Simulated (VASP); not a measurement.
# Mg7MnS8 (Fm-3m) in VASP: further runs, part 2 of 2

VASP 6.6.1. The steps go on from the part before.

**3. Single point, PBEsol, collinear spin, ferromagnetic start**

The input, INCAR:

```
PREC     = Accurate       # precision mode
ENCUT    = 520            # plane-wave cutoff, eV
EDIFF    = 1E-6           # SCF threshold, eV
ISMEAR   = 0              # smearing method
SIGMA    = 0.05           # smearing width, eV
LREAL    = Auto         
LASPH    = True           # aspherical terms in the spheres
NELM     = 150            # most SCF steps
ALGO     = Normal         # electronic algorithm
ISIF     = 2              # what is computed and relaxed
LWAVE    = False          # write WAVECAR
LCHARG   = False          # write CHGCAR
ISPIN    = 2              # spin polarisation
MAGMOM   = 5 0 0 0 0 0 0 0 0 0 0 0 0 0 0 0 # initial moments
LORBIT   = 11             # projections on sites
LMAXMIX  = 4              # l up to which the mixer works
GGA      = PS             # functional
NBANDS   = 56             # bands
```

The input, KPOINTS:

```
regular mesh
0
Gamma
  3 3 3
```

The input, POSCAR:

```
Mg7MnS8
1.0
    0.0000000000      5.2033000000      5.2033000000
    5.2033000000      0.0000000000      5.2033000000
    5.2033000000      5.2033000000      0.0000000000
Mn Mg S
1 7 8
Direct
    0.0000000000      0.0000000000      0.0000000000
    0.0000000000      0.0000000000      0.5000000000
    0.0000000000      0.5000000000      0.0000000000
    0.0000000000      0.5000000000      0.5000000000
    0.5000000000      0.0000000000      0.0000000000
    0.5000000000      0.0000000000      0.5000000000
    0.5000000000      0.5000000000      0.0000000000
    0.5000000000      0.5000000000      0.5000000000
    0.2500000000      0.2500000000      0.2500000000
    0.2500000000      0.2500000000      0.7500000000
    0.2500000000      0.7500000000      0.2500000000
    0.2500000000      0.7500000000      0.7500000000
    0.7500000000      0.2500000000      0.2500000000
    0.7500000000      0.2500000000      0.7500000000
    0.7500000000      0.7500000000      0.2500000000
    0.7500000000      0.7500000000      0.7500000000
```

Potentials or basis: VASP PAW PBE potentials, release 64 (Mn_pv, Mg, S).

Started as:

```
> cat potpaw_PBE.64/Mn_pv/POTCAR potpaw_PBE.64/Mg/POTCAR potpaw_PBE.64/S/POTCAR > POTCAR
> mpirun -np 1 vasp_std > vasp.out
```

OUTCAR:

```text
PREC = Accurate
   ENCUT = 520
   EDIFF = 1E-6
   ISMEAR = 0
   LREAL = Auto
   LASPH = True
   NELM = 150
   ISIF = 2
   ISPIN = 2
   LORBIT = 11
   GGA = PS

 ion  position               nearest neighbor table
   1  0.000  0.000  0.000-  10 2.60  11 2.60  12 2.60  13 2.60  14 2.60  15 2.60
   2  0.000  0.000  0.500-   9 2.60  11 2.60  12 2.60  13 2.60  14 2.60  16 2.60
   3  0.000  0.500  0.000-   9 2.60  10 2.60  12 2.60  13 2.60  15 2.60  16 2.60
   4  0.000  0.500  0.500-   9 2.60  10 2.60  11 2.60  14 2.60  15 2.60  16 2.60
   5  0.500  0.000  0.000-   9 2.60  10 2.60  11 2.60  14 2.60  15 2.60  16 2.60
   6  0.500  0.000  0.500-   9 2.60  10 2.60  12 2.60  13 2.60  15 2.60  16 2.60
[... 8 lines left out ...]
  15  0.750  0.750  0.250-   1 2.60   3 2.60   4 2.60   5 2.60   6 2.60   8 2.60
  16  0.750  0.750  0.750-   2 2.60   3 2.60   4 2.60   5 2.60   6 2.60   7 2.60

  LATTYP: Found a face centered cubic cell.
 ALAT       =    10.4066000000

  Lattice vectors:

 A1 = (   0.0000000000,   5.2033000000,   5.2033000000)
 A2 = (   5.2033000000,   0.0000000000,   5.2033000000)
 A3 = (   5.2033000000,   5.2033000000,   0.0000000000)

Analysis of symmetry for initial positions (statically):
=====================================================================
 Subroutine PRICEL returns:
 Original cell was already a primitive cell.

 Routine SETGRP: Setting up the symmetry group for a
 face centered cubic supercell.

 Subroutine GETGRP returns: Found 48 space group operations
 (whereof 48 operations were pure point group operations)
 out of a pool of 48 trial point group operations.

The static configuration has the point symmetry O_h .

Analysis of symmetry for dynamics (positions and initial velocities):
=====================================================================
 Subroutine PRICEL returns:
 Original cell was already a primitive cell.

[... 192 lines left out ...]
      6      -7.5587      1.00000
[... 197 lines left out ...]
     48       9.6976      0.00000
     49      10.2990      0.00000
 Fermi energy:         5.1925673582

 spin component 2

 k-point     1 :       0.0000    0.0000    0.0000
  band No.  band energies     occupation
      1     -40.5564      1.00000
      2     -40.5564      1.00000
      3     -40.5564      1.00000
      4      -8.8288      1.00000
      5      -7.5218      1.00000
      6      -7.4987      1.00000
[... 197 lines left out ...]
     48       9.9449      0.00000
     49      10.3365      0.00000
 [bands above 49 left out]

------------------------ aborting loop because EDIFF is reached ----------------------------------------

  FORCE on cell =-STRESS in cart. coord.  units (eV):
  Direction    XX          YY          ZZ          XY          YZ          ZX
  --------------------------------------------------------------------------------------
  -------------------------------------------------------------------------------------
  Total       -2.7582602     -2.7582602     -2.7582602      0.0000000      0.0000000      0.0000000
  in kB      -15.6848084    -15.6848084    -15.6848084      0.0000000      0.0000000      0.0000000
  external PRESSURE =     -15.6848084 kB  Pullay stress =       0.0000000 kB

 VOLUME and BASIS-vectors are now :
 -----------------------------------------------------------------------------
  energy-cutoff  :      520.00
  volume of cell :      281.75
      direct lattice vectors                 reciprocal lattice vectors
     0.000000000  5.203300000  5.203300000    -0.096092864  0.096092864  0.096092864
     5.203300000  0.000000000  5.203300000     0.096092864 -0.096092864  0.096092864
     5.203300000  5.203300000  0.000000000     0.096092864  0.096092864 -0.096092864

 POSITION                                       TOTAL-FORCE (eV/Angst)
 -----------------------------------------------------------------------------------
      0.00000      0.00000      0.00000        -0.000000      0.000000      0.000000
      2.60165      2.60165      0.00000        -0.000000      0.000000      0.000000
      2.60165      0.00000      2.60165        -0.000000      0.000000      0.000000
      5.20330      2.60165      2.60165        -0.000000      0.000000     -0.000000
      0.00000      2.60165      2.60165        -0.000000      0.000000      0.000000
      2.60165      5.20330      2.60165        -0.000000      0.000000     -0.000000
[... 8 lines left out ...]
      5.20330      5.20330      7.80495        -0.000000      0.000000      0.148304
      7.80495      7.80495      7.80495        -0.000000      0.000000     -0.000000
 -----------------------------------------------------------------------------------
    total drift:                               -0.000000     -0.000000     -0.000000

  FREE ENERGIE OF THE ION-ELECTRON SYSTEM (eV)
  ---------------------------------------------------
  free  energy   TOTEN  =       -78.3630364086 eV

  energy  without entropy=      -78.3630364086  energy(sigma->0) =      -78.36303641

 total charge

# of ion       s       p       d       tot
------------------------------------------
    1        0.211   6.170   4.926  11.307
    2        0.137   0.128   0.040   0.305
    3        0.137   0.128   0.040   0.305
    4        0.137   0.128   0.040   0.305
    5        0.137   0.128   0.040   0.305
    6        0.137   0.128   0.040   0.305
[... 8 lines left out ...]
   15        1.310   2.465   0.000   3.775
   16        1.308   2.479   0.000   3.787
--------------------------------------------------
tot         11.652  26.815   5.204  43.671

 magnetization (x)

# of ion       s       p       d       tot
------------------------------------------
    1        0.028   0.026   4.254   4.309
    2        0.001   0.000   0.000   0.002
    3        0.001   0.000   0.000   0.002
    4        0.001   0.000   0.000   0.002
    5        0.001   0.000   0.000   0.002
    6        0.001   0.000   0.000   0.002
[... 8 lines left out ...]
   15        0.004   0.025   0.000   0.029
   16        0.000   0.002   0.000   0.002
--------------------------------------------------
tot          0.072   0.191   4.257   4.519
```

stdout:

```text
POSCAR found type information on POSCAR MnMgS
 POSCAR found :  3 types and      16 ions
 scaLAPACK will be used
 -----------------------------------------------------------------------------
|                                                                             |
|                                                                             |
|     You enforced a specific xc type in the INCAR file but a different       |
|     I HOPE YOU KNOW WHAT YOU ARE DOING!                                     |
|                                                                             |
 -----------------------------------------------------------------------------

 LDA part: xc-table for (Slater+PW92), standard interpolation
 POSCAR, INCAR and KPOINTS ok, starting setup
 FFT: planning ... GRIDC
 FFT: planning ... GRID_SOFT
 FFT: planning ... GRID
 WAVECAR not read
 entering main loop
```

It took 5.1 min on 1 thread of Intel Xeon Platinum 8259CL at 2.50GHz (Skylake/Cascade Lake), shared host; peak memory 0.58 GiB.

What came out:

* Free energy: -78.3630 eV
* Pressure: -1.6 GPa
* Band gap on the k mesh: 1.32 eV
* Net moment: 5.00 μB per cell
* Site moments: Mn +4.31; Mg +0.00, +0.02 (each value once); S +0.00, +0.03 (each value once) μB
* Valence electrons inside the program's atomic spheres: Mn 11.31; Mg 0.30, 0.31 (each value once); S 3.79, 3.77 (each value once)

Levels at points of the mesh, in eV from the valence-band top:
Spin up:
| k point | band 36 | band 37 | band 38 | band 39 | band 40 | band 41 | band 42 | band 43 | band 44 | band 45 |
| --- | --- | --- | --- | --- | --- | --- | --- | --- | --- | --- |
| (0.00, 0.00, 0.00) | -1.02 | -1.02 | -1.02 | 0.00 | 0.00 | 1.56 | 1.71 | 1.71 | 2.56 | 3.39 |
Spin down:
```tsv
k point	band 32	band 33	band 34	band 35	band 36	band 37	band 38	band 39
(0.00, 0.00, 0.00)	-1.58	-0.98	-0.98	-0.98	1.32	1.32	1.32	1.70
```

Caveat: the PAW data sets were made with another functional, which shifts forces and pressure a little; an odd mesh through Γ misses points on the zone boundary, where band edges can lie; a cell with one magnetic atom can't hold antiferromagnetic order, which such compounds often take.
